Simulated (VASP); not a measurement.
NbP:

```
Nb P
1.0
    -1.67492    1.67492    5.74011
     1.67492   -1.67492    5.74011
     1.67492    1.67492   -5.74011
Nb P
2 2
Direct
  0.24988 0.74988 0.50000
  0.49988 0.49988 0.00000
  0.83275 0.33275 0.50000
  0.08275 0.08275 0.00000
```

Program: VASP 6.6.1. Alike in all runs: task single point; no spin polarisation; cell as given; cutoff (eV) 520; smearing fermi-dirac 0.05 eV.

Task: Order these runs on this cell by their pressure, lowest first.
A. level PBEsol-based global hybrid with 25 % exact exchange; potentials or basis VASP PAW PBE potentials, release 64 (Nb_sv, P); k mesh 6 × 6 × 6; grid for exact exchange (PRECFOCK) Normal; share of exact exchange 0.25
B. level revPBE; potentials or basis VASP PAW PBE potentials, release 64 (Nb_sv, P); k mesh 11 × 11 × 11
C. level PBE; potentials or basis VASP PAW PBE potentials, release 64 (Nb_sv, P); k mesh 11 × 11 × 11
D. level LDA+U; potentials or basis VASP PAW LDA potentials, release 64 (Nb_sv, P); U Nb d U = 2.0 eV; k mesh 11 × 11 × 11
E. level BLYP; potentials or basis VASP PAW PBE potentials, release 64 (Nb_sv, P); k mesh 11 × 11 × 11

Result: A (-9.6 GPa), D (-6.6 GPa), C (-1.5 GPa), B (0.3 GPa), E (7.7 GPa).

Caveats: the PAW data sets were made with another functional, which shifts forces and pressure a little (at least some runs); the cell stands under tension (at least some runs); U without spin polarisation on a metal has little footing (at least some runs); the U is typed as a test and isn't derived for this compound (at least some runs); the cell stands under pressure (at least some runs).

Run times: 5 timed runs behind this (inputs of 4 atoms) took 5.3 to 32 min of wall time each (median 14 min), on one MPI rank of various AMD EPYC and Intel Xeon processors, plus one NVIDIA H100 GPU for one of the runs. Among them: LDA+U single point, 5.3 min on one MPI rank; PBE single point, 8.4 min on one MPI rank; revPBE single point, 14 min on one MPI rank; BLYP single point, 14 min on one MPI rank. Each time covers all that its run computed. The hosts were shared with other jobs, which can slow a run.
